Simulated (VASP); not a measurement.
# C in VASP: relaxation of the atoms with PBEsol

Aim: the relaxation of the atoms of C with PBEsol.

Everything below comes from runs of VASP 6.6.1. Logs are shortened: lines on timing, memory, paths and dates and some standing lists are left out, and cuts for length are marked.

## Step 1: The cell of the first run

The cell holds a sheet with vacuum, 2 atoms: a = 2.483 Å, b = 2.465 Å, c = 23.800 Å, α = 90.00°, β = 90.00°, γ = 120.25°.

## Step 2: Relaxation of the atoms, PBEsol

Contents of INCAR:

```
ALGO = Normal ; DIPOL = 0.5 0.5 0.336
EDIFF = 1E-6 ; EDIFFG = -0.003
ENCUT = 520 ; GGA = PS
IBRION = 2 ; IDIPOL = 3
ISIF = 2 ; ISMEAR = 0
KPAR = 4 ; LASPH = T
LCHARG = F ; LDIPOL = T
LREAL = F ; LWAVE = F
NELM = 60 ; NSW = 100
PREC = Accurate ; SIGMA = 0.05
```

Contents of KPOINTS:

```
k-points
0
Gamma
  24 24 1
```

Contents of POSCAR:

```
C
1.0
    2.4834134002      0.0000000000      0.0000000000
   -1.2417067001      2.1294050422      0.0000000000
    0.0000000000      0.0000000000     23.8000000000
C
2
Direct
    0.0000000000      0.0000000000      0.3361344538
    0.3333333333      0.6666666667      0.3361344538
```

Potentials or basis: VASP PAW PBE potentials, release 64 (C).

The run is started by

```console
$ cat potpaw_PBE.64/C/POTCAR > POTCAR
$ mpirun -np 4 vasp_std > vasp.out
```

OUTCAR:

```text
EDIFF = 1E-6
   EDIFFG = -0.003
   ENCUT = 520
   GGA = PS
   IBRION = 2
   ISIF = 2
   ISMEAR = 0
   LASPH = T
   LREAL = F
   NELM = 60
   NSW = 100
   PREC = Accurate

 ion  position               nearest neighbor table
   1  0.000  0.000  0.336-   2 1.42   2 1.43   2 1.43
   2  0.333  0.667  0.336-   1 1.42   1 1.43   1 1.43

  Warning from LATTYP: Monoclinic adjustment (A1->A3, A2->A1, A3->A2)!
  LATTYP: Found a base centered orthorhombic cell.
 ALAT       =     2.4834134002
 B/A-ratio  =     1.7149017896
 C/A-ratio  =     9.5835836265

  Lattice vectors:

 A1 = (   1.2417067001,  -2.1294050422,   0.0000000000)
 A2 = (   1.2417067001,   2.1294050422,   0.0000000000)
 A3 = (   0.0000000000,   0.0000000000,  23.8000000000)

Analysis of symmetry for initial positions (statically):
=====================================================================
 Subroutine PRICEL returns:
 Original cell was already a primitive cell.

 Routine SETGRP: Setting up the symmetry group for a
 base centered orthorhombic supercell.

 Subroutine GETGRP returns: Found  8 space group operations
 (whereof  2 operations were pure point group operations)
 out of a pool of  8 trial point group operations.

The static configuration has the point symmetry C_1h.
 The point group associated with its full space group is D_2h.

Analysis of symmetry for dynamics (positions and initial velocities):
=====================================================================
 Subroutine PRICEL returns:
 Original cell was already a primitive cell.

 Routine SETGRP: Setting up the symmetry group for a
 base centered orthorhombic supercell.

 Subroutine GETGRP returns: Found  8 space group operations
 (whereof  2 operations were pure point group operations)
 out of a pool of  8 trial point group operations.

The dynamic configuration has the point symmetry C_1h.
 The point group associated with its full space group is D_2h.

 Subroutine INISYM returns: Found  8 space group operations
 (whereof  2 operations are pure point group operations),
 and found     1 'primitive' translations

----------------------------------------------------------------------------------------

                                     Primitive cell

  volume of cell :     125.8590

  direct lattice vectors                    reciprocal lattice vectors
     2.483413400  0.000000000  0.000000000     0.402671581  0.234807371  0.000000000
    -1.241706700  2.129405042  0.000000000     0.000000000  0.469614742  0.000000000
     0.000000000  0.000000000 23.800000000     0.000000000  0.000000000  0.042016807

  length of vectors
     2.483413400  2.464995205 23.800000000     0.466131852  0.469614742  0.042016807

  position of ions in fractional coordinates (direct lattice)
     0.000000000  0.000000000  0.336134454
     0.333333333  0.666666667  0.336134454

  ion indices of the primitive-cell ions
   primitive index   ion index
                 1           1
                 2           2

----------------------------------------------------------------------------------------

 KPOINTS: k-points

Automatic generation of k-mesh.
 Grid dimensions read from file:
 generate k-points for:   24   24    1

 Generating k-lattice:

  Cartesian coordinates                     Fractional coordinates (reciprocal lattice)
     0.016777983  0.009783640  0.000000000     0.041666667  0.000000000  0.000000000
     0.000000000  0.019567281  0.000000000     0.000000000  0.041666667  0.000000000
     0.000000000  0.000000000  0.042016807     0.000000000  0.000000000  1.000000000

  Length of vectors
     0.019422161  0.019567281  0.042016807

  Shift w.r.t. Gamma in fractional coordinates (k-lattice)
     0.000000000  0.000000000  0.000000000

 Subroutine IBZKPT returns following result:
 ===========================================

 Found    157 irreducible k-points:

 Following reciprocal coordinates:
            Coordinates               Weight
  0.000000  0.000000  0.000000      1.000000
  0.041667  0.000000  0.000000      4.000000
  0.083333 -0.000000  0.000000      4.000000
  0.125000  0.000000  0.000000      4.000000
  0.166667 -0.000000  0.000000      4.000000
  0.208333 -0.000000  0.000000      4.000000
[... 16 lines left out ...]
  0.375000  0.041667  0.000000      4.000000
  0.416667  0.041667  0.000000      4.000000
 [... further k-points ...]
   k-points           NKPTS =    157   k-points in BZ     NKDIM =    157   number of bands    NBANDS=      8
   number of dos      NEDOS =    301   number of ions     NIONS =      2
   total plane-waves  NPLWV =  58320
   dimension x,y,z NGX =    18 NGY =   18 NGZ =  180
   dimension x,y,z NGXF=    36 NGYF=   36 NGZF=  360
   ions per type =               2
   NGX,Y,Z   is equivalent  to a cutoff of  12.05, 12.14, 12.57 a.u.
   NGXF,Y,Z  is equivalent  to a cutoff of  24.10, 24.28, 25.15 a.u.
 SYSTEM =  unknown system
   PREC   = accura    normal or accurate (medium, high low for compatibility)
   ISTART =      0    job   : 0-new  1-cont  2-samecut
   ICHARG =      2    charge: 1-file 2-atom 10-const
   ISPIN  =      1    spin polarized calculation?
   LNONCOLLINEAR =      F non collinear calculations
   LSORBIT =      F    spin-orbit coupling
   LASPH  =      T    aspherical Exc in radial PAW
   ENCUT  =  520.0 eV  38.22 Ry    6.18 a.u.   4.62  4.58 44.25*2*pi/ulx,y,z
   NELM   =     60;   NELMIN=  2; NELMDL= -5     # of ELM steps
   EDIFF  = 0.1E-05   stopping-criterion for ELM
   LREAL  =      F    real-space projection
   EDIFFG = -.3E-02   stopping-criterion for IOM
   NSW    =    100    number of steps for IOM
   IBRION =      2    ionic relax: 0-MD 1-quasi-New 2-CG
   NFREE  =      1    steps in history (QN), initial steepest desc. (CG)
   ISIF   =      2    stress and relaxation
   ISYM   =      2    0-nonsym 1-usesym 2-fastsym
   POTIM  = 0.5000    time-step for ionic-motion
   TEBEG  =    0.0;   TEEND  =   0.0 temperature during run
   PSTRESS=    0.0 pullay stress
   NELECT =       8.0000    total number of electrons
   NUPDOWN=      -1.0000    fix difference up-down
   EMIN   =  10.00;   EMAX   =-10.00  energy-range for DOS
   EFERMI =   0.00;   METHOD = LEGACY
   ISMEAR =     0;   SIGMA  =   0.05  broadening in eV -4-tet -1-fermi 0-gaus
   EFERMI_NEDOS =   21; number of points for ismear=-14 and -15
   IALGO  =     38    algorithm
   IMIX   =      4    mixing-type and parameters
     AMIX     =   0.40;   BMIX     =  1.00
     AMIX_MAG =   1.60;   BMIX_MAG =  1.00
  volume/ion in A,a.u.               =      62.93       424.67
  Fermi-wavevector in a.u.,A,eV,Ry     =   0.653346  1.234645  5.807801  0.426861
  Thomas-Fermi vector in A             =   1.723557
   LORBIT       =      0    0 simple, 1 ext, 2 COOP (PROOUT), +10 PAW based schemes
   GGA     = PS    functional components
   LHFCALC =     F    Hartree Fock is set to
   AEXX    =    0.0000 exact exchange contribution
   IVDW    =     0    specifies the selected vdW correction
   LEPSILON=     F    determine dielectric tensor
   LRPA    =     F    only Hartree local field effects (RPA)
 conjugate gradient relaxation of ions
 non-spin polarized calculation
 Gauss-broadening in eV      SIGMA  =   0.05
  energy-cutoff  :      520.00
  volume of cell :      125.86
 maximum number of plane-waves:      3438
   NGX =  9   NGY =  9   NGZ = 89

--------------------------------------- Ionic step        1  -------------------------------------------

 number of electron       7.9999997 magnetization

 Free energy of the ion-electron system (eV)
  ---------------------------------------------------
  ext. energy  EPLUGINS =         0.00000000
  ---------------------------------------------------
  free energy    TOTEN  =       -19.27901691 eV

  energy without entropy =      -19.27897975  energy(sigma->0) =      -19.27899833

------------------------ aborting loop because EDIFF is reached ----------------------------------------

  FORCE on cell =-STRESS in cart. coord.  units (eV):
  Direction    XX          YY          ZZ          XY          YZ          ZX
  --------------------------------------------------------------------------------------
  -------------------------------------------------------------------------------------
  Total       -1.0247734     -0.1051201     -0.0101824     -0.0000000     -0.0000000      0.0000000
  in kB      -13.0453024     -1.3381721     -0.1296209     -0.0000000     -0.0000000      0.0000000
  external PRESSURE =      -4.8376985 kB  Pullay stress =       0.0000000 kB
[... 53 lines left out ...]
  FREE ENERGIE OF THE ION-ELECTRON SYSTEM (eV)
  ---------------------------------------------------
  free  energy   TOTEN  =       -19.2780332988 eV

  energy  without entropy=      -19.2778482777  energy(sigma->0) =      -19.27794079

 dipolmoment           0.000000      0.000000      0.000000 electrons x Angstroem

--------------------------------------- Ionic step        3  -------------------------------------------

 number of electron       7.9999997 magnetization

 dipolmoment           0.000000      0.000000     -0.000000 electrons x Angstroem

 Free energy of the ion-electron system (eV)
  ---------------------------------------------------
  ext. energy  EPLUGINS =         0.00000000
  ---------------------------------------------------
  free energy    TOTEN  =       -19.27908196 eV

  energy without entropy =      -19.27902102  energy(sigma->0) =      -19.27905149

 E-fermi :  -3.0838     XC(G=0):  -1.8114

 val. band max:       -3.1377842756   @ k =   0.3333   0.3333   0.0000
 cond. band min:      -3.0297202162   @ k =   0.3333   0.3333   0.0000
 fundamental gap:      0.1080640594
 Fermi energy:        -3.0837522446

 k-point     1 :       0.0000    0.0000    0.0000
  band No.  band energies     occupation
      1     -22.5191      2.00000
      2     -10.6910      2.00000
      3      -6.1367      2.00000
      4      -6.0492      2.00000
      5       0.3407      0.00000
      6       1.1185      0.00000
      7       1.3626      0.00000
      8       1.9685      0.00000
[... 243 lines left out ...]
 k-point    24 :       0.4167    0.0417    0.0000
  band No.  band energies     occupation
      1     -18.1590      2.00000
      2     -15.2550      2.00000
      3      -9.4533      2.00000
      4      -5.9496      2.00000
      5      -0.7908      0.00000
      6       4.5455      0.00000
      7       6.4275      0.00000
      8       7.2922      0.00000

 [... further k-points ...]

------------------------ aborting loop because EDIFF is reached ----------------------------------------

 vacuum level on the upper side and lower side of the slab       (xc-potential included)        -0.033        -0.031

  FORCE on cell =-STRESS in cart. coord.  units (eV):
  Direction    XX          YY          ZZ          XY          YZ          ZX
  --------------------------------------------------------------------------------------
  -------------------------------------------------------------------------------------
  Total       -1.0101616     -0.1229267     -0.0102779     -0.0000000     -0.0000000      0.0000000
  in kB      -12.8592961     -1.5648499     -0.1308373     -0.0000000     -0.0000000      0.0000000
  external PRESSURE =      -4.8516611 kB  Pullay stress =       0.0000000 kB

 VOLUME and BASIS-vectors are now :
 -----------------------------------------------------------------------------
  energy-cutoff  :      520.00
  volume of cell :      125.86
      direct lattice vectors                 reciprocal lattice vectors
     2.483413400  0.000000000  0.000000000     0.402671581  0.234807371  0.000000000
    -1.241706700  2.129405042  0.000000000     0.000000000  0.469614742  0.000000000
     0.000000000  0.000000000 23.800000000     0.000000000  0.000000000  0.042016807
[... 8 lines left out ...]
  FREE ENERGIE OF THE ION-ELECTRON SYSTEM (eV)
  ---------------------------------------------------
  free  energy   TOTEN  =       -19.2790819597 eV

  energy  without entropy=      -19.2790210242  energy(sigma->0) =      -19.27905149

 reached required accuracy - stopping structural energy minimisation

 vacuum level on the upper side and lower side of the slab         1.241         1.243
```

It took 56 s on 4 MPI ranks of Intel Xeon Platinum 8488C (Sapphire Rapids), shared host; peak memory 0.32 GiB.

What came out:

```yaml
Free_energy: -19.2791 eV
Energy_gained_by_relaxing: 0.0 meV/atom
Ionic_steps: 3
```

Final structure:
```xyz
2
Lattice="2.4834 0.0000 0.0000 -1.2417 2.1294 0.0000 0.0000 0.0000 23.8000" Properties=species:S:1:pos:R:3 pbc="T T T"
C     1.2417    2.1286    8.0000
C     0.0000    1.4204    8.0000
```

Caveat: the PAW data sets were made with another functional, which shifts forces and pressure a little.
